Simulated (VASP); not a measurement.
# KPrI4 (P-6m2) in VASP: further runs, part 2 of 2

VASP 6.6.1.

## Step 3: Single point, PBE

This run uses another cell than the first one, of 65.35 Å³/atom.

INCAR

```
SYSTEM = KPrI4
PREC = Accurate
ENCUT = 500
EDIFF = 1E-6
ISMEAR = 0
SIGMA = 0.15
LREAL = .False.
LASPH = .True.
NELM = 200
ALGO = Normal
ISIF = 2
LWAVE = .False.
LCHARG = .False.
GGA = PE
NBANDS = 33
GGA_COMPAT = .False.
LMAXMIX = 6
```

KPOINTS

```
Automatic mesh
0
Gamma
  3 3 2
  0 0 0
```

POSCAR

```
KPrI4
1.0
    5.9249780735      0.0000000000      0.0000000000
   -2.9624890367      5.1311815285      0.0000000000
    0.0000000000      0.0000000000     12.8975094300
K Pr I
1 1 4
Direct
    0.0000000000      0.0000000000      0.0000000000
    0.6666666667      0.3333333333      0.0000000000
    0.3333333333      0.6666666667      0.0000000000
    0.3333333333      0.6666666667      0.2731093322
    0.3333333333      0.6666666667      0.7268906678
    0.3333333333      0.6666666667      0.5000000000
```

Potentials or basis: VASP PAW PBE potentials, release 64 (K_sv, Pr_3, I), 4f in core.

Command:

```sh
$ cat potpaw_PBE.64/K_sv/POTCAR potpaw_PBE.64/Pr_3/POTCAR potpaw_PBE.64/I/POTCAR > POTCAR
$ mpirun -np 1 vasp_std > vasp.out
```

OUTCAR:

```text
SYSTEM = KPrI4
   PREC = Accurate
   ENCUT = 500
   EDIFF = 1E-6
   ISMEAR = 0
   LREAL = .False.
   LASPH = .True.
   NELM = 200
   ISIF = 2
   GGA = PE

 ion  position               nearest neighbor table
   1  0.000  0.000  0.000-   2 3.42   3 3.42   3 3.42   2 3.42   2 3.42   3 3.42
   2  0.667  0.333  0.000-   1 3.42   3 3.42   3 3.42   1 3.42   1 3.42   3 3.42
   3  0.333  0.667  0.000-   1 3.42   2 3.42   2 3.42   1 3.42   1 3.42   2 3.42   4 3.52   5 3.52

   4  0.333  0.667  0.273-   6 2.93   3 3.52
   5  0.333  0.667  0.727-   6 2.93   3 3.52
   6  0.333  0.667  0.500-   4 2.93   5 2.93

  LATTYP: Found a hexagonal cell.
 ALAT       =     5.9249780735
 C/A-ratio  =     2.1768028961

  Lattice vectors:

 A1 = (   5.9249780735,   0.0000000000,   0.0000000000)
 A2 = (  -2.9624890367,   5.1311815285,   0.0000000000)
 A3 = (   0.0000000000,   0.0000000000,  12.8975094300)

Analysis of symmetry for initial positions (statically):
=====================================================================
 Subroutine PRICEL returns:
 Original cell was already a primitive cell.

 Routine SETGRP: Setting up the symmetry group for a
 hexagonal supercell.

 Subroutine GETGRP returns: Found 12 space group operations
 (whereof 12 operations were pure point group operations)
 out of a pool of 24 trial point group operations.

The static configuration has the point symmetry D_3h.

Analysis of symmetry for dynamics (positions and initial velocities):
=====================================================================
 Subroutine PRICEL returns:
 Original cell was already a primitive cell.

 Routine SETGRP: Setting up the symmetry group for a
 hexagonal supercell.

 Subroutine GETGRP returns: Found 12 space group operations
[... 109 lines left out ...]
   IALGO  =     38    algorithm
   IMIX   =      4    mixing-type and parameters
     AMIX     =   0.40;   BMIX     =  1.00
     AMIX_MAG =   1.60;   BMIX_MAG =  1.00
  volume/ion in A,a.u.               =      65.35       441.02
  Fermi-wavevector in a.u.,A,eV,Ry     =   0.812865  1.536093  8.990049  0.660750
  Thomas-Fermi vector in A             =   1.922486
   LORBIT       =      0    0 simple, 1 ext, 2 COOP (PROOUT), +10 PAW based schemes
   GGA     = PE    functional components
   LHFCALC =     F    Hartree Fock is set to
   AEXX    =    0.0000 exact exchange contribution
   IVDW    =     0    specifies the selected vdW correction
   LEPSILON=     F    determine dielectric tensor
   LRPA    =     F    only Hartree local field effects (RPA)
 non-spin polarized calculation
 Gauss-broadening in eV      SIGMA  =   0.15
  energy-cutoff  :      500.00
  volume of cell :      392.11
 maximum number of plane-waves:     10020
 NGX is ok and might be reduce to    48

 number of electron      47.9999997 magnetization

 Free energy of the ion-electron system (eV)
  ---------------------------------------------------
  ext. energy  EPLUGINS =         0.00000000
  ---------------------------------------------------
  free energy    TOTEN  =       -11.71718821 eV

  energy without entropy =      -11.60657721  energy(sigma->0) =      -11.66188271

 E-fermi :   0.5256     XC(G=0):  -5.9933

 val. band max:        0.4698936605   @ k =   0.3333   0.0000   0.0000
 cond. band min:       0.5845680999   @ k =   0.3333   0.3333   0.0000
 fundamental gap:      0.1146744394
 Fermi energy:         0.5256445034

 k-point     1 :       0.0000    0.0000    0.0000
  band No.  band energies     occupation
      1     -37.8448      2.00000
      2     -31.6359      2.00000
      3     -20.0125      2.00000
      4     -19.7005      2.00000
      5     -19.7005      2.00000
      6     -15.2166      2.00000
[... 205 lines left out ...]
     32       3.8637      0.00000
     33       4.3266      0.00000

------------------------ aborting loop because EDIFF is reached ----------------------------------------

  FORCE on cell =-STRESS in cart. coord.  units (eV):
  Direction    XX          YY          ZZ          XY          YZ          ZX
  --------------------------------------------------------------------------------------
  -------------------------------------------------------------------------------------
  Total        0.6949860      0.6949860      0.5506845      0.0000000      0.0000000      0.0000000
  in kB        2.8397275      2.8397275      2.2501084      0.0000000      0.0000000      0.0000000
  external PRESSURE =       2.6431878 kB  Pullay stress =       0.0000000 kB

 VOLUME and BASIS-vectors are now :
 -----------------------------------------------------------------------------
  energy-cutoff  :      500.00
  volume of cell :      392.11
      direct lattice vectors                 reciprocal lattice vectors
     5.924978074  0.000000000  0.000000000     0.168776996  0.097443444  0.000000000
    -2.962489037  5.131181528  0.000000000     0.000000000  0.194886888  0.000000000
     0.000000000  0.000000000 12.897509430     0.000000000  0.000000000  0.077534349

 POSITION                                       TOTAL-FORCE (eV/Angst)
 -----------------------------------------------------------------------------------
      0.00000      0.00000      0.00000        -0.000000      0.000000      0.000000
      2.96249      1.71039      0.00000         0.000000     -0.000000      0.000000
     -0.00000      3.42079      0.00000        -0.000000      0.000000      0.000000
     -0.00000      3.42079      3.52243        -0.000000      0.000000     -0.031697
     -0.00000      3.42079      9.37508        -0.000000      0.000000      0.031697
     -0.00000      3.42079      6.44875        -0.000000     -0.000000      0.000000
 -----------------------------------------------------------------------------------
    total drift:                                0.000000     -0.000000      0.000000

  FREE ENERGIE OF THE ION-ELECTRON SYSTEM (eV)
  ---------------------------------------------------
  free  energy   TOTEN  =       -11.7171882122 eV

  energy  without entropy=      -11.6065772131  energy(sigma->0) =      -11.66188271
```

OSZICAR:

```text
N       E                     dE             d eps       ncg     rms          rms(c)
DAV:   1     0.341123900940E+03    0.34112E+03   -0.17387E+04   396   0.112E+03
DAV:   2     0.204681588011E+02   -0.32066E+03   -0.31082E+03   516   0.242E+02
DAV:   3    -0.108289665819E+02   -0.31297E+02   -0.30762E+02   591   0.687E+01
DAV:   4    -0.123500052018E+02   -0.15210E+01   -0.14901E+01   646   0.156E+01
DAV:   5    -0.123889960150E+02   -0.38991E-01   -0.38975E-01   616   0.198E+00    0.987E+00
DAV:   6    -0.118602740689E+02    0.52872E+00   -0.95440E-01   471   0.279E+00    0.594E+00
DAV:   7    -0.117167131616E+02    0.14356E+00   -0.42898E-01   510   0.274E+00    0.160E+00
DAV:   8    -0.117144387359E+02    0.22744E-02   -0.47494E-02   646   0.962E-01    0.543E-01
DAV:   9    -0.117156653930E+02   -0.12267E-02   -0.12789E-02   542   0.458E-01    0.298E-01
DAV:  10    -0.117169990501E+02   -0.13337E-02   -0.28042E-03   534   0.207E-01    0.168E-01
DAV:  11    -0.117172103490E+02   -0.21130E-03   -0.18075E-03   478   0.153E-01    0.611E-02
DAV:  12    -0.117172050670E+02    0.52820E-05   -0.83643E-04   501   0.111E-01    0.367E-02
DAV:  13    -0.117171901187E+02    0.14948E-04   -0.24243E-04   496   0.597E-02    0.361E-02
DAV:  14    -0.117171883426E+02    0.17761E-05   -0.33787E-05   487   0.217E-02    0.321E-02
DAV:  15    -0.117171882122E+02    0.13037E-06   -0.16779E-06   440   0.516E-03
   1 F= -.11717188E+02 E0= -.11661883E+02  d E =-.110611E+00
```

Run time: 71 s. Hardware: 1 thread of Intel Xeon 6975P-C (Granite Rapids), shared host; peak memory 0.51 GiB.

What came out:

| Quantity | Value |
| --- | --- |
| Free energy | -11.7172 eV |
| Pressure | 0.3 GPa |
| Largest force | 0.032 eV/Å |
| Band gap on the k mesh | 0.11 eV (least direct gap 0.14 eV) |

Forces in eV/Å, atoms in the order of the input:
```
K    0.000  0.000  0.000
Pr   0.000  0.000  0.000
I    0.000  0.000  0.000
I    0.000  0.000 -0.032
I    0.000  0.000  0.032
I    0.000  0.000  0.000
```

Levels at points of the mesh, in eV from the valence-band top:
| k point | band 20 | band 21 | band 22 | band 23 | band 24 | band 25 | band 26 | band 27 | band 28 | band 29 |
| --- | --- | --- | --- | --- | --- | --- | --- | --- | --- | --- |
| (0.00, 0.00, 0.00) | -1.93 | -1.93 | -0.94 | -0.94 | -0.49 | 0.24 | 0.24 | 0.46 | 1.34 | 1.34 |
| (0.00, 0.00, 0.50) | -1.85 | -1.07 | -1.00 | -1.00 | -0.58 | 0.23 | 0.26 | 0.26 | 1.30 | 1.34 |

Caveat: spin-orbit coupling is left out, which moves the levels of the heavy elements; the 4f electrons are frozen in the core, so they carry no moment and show no levels.
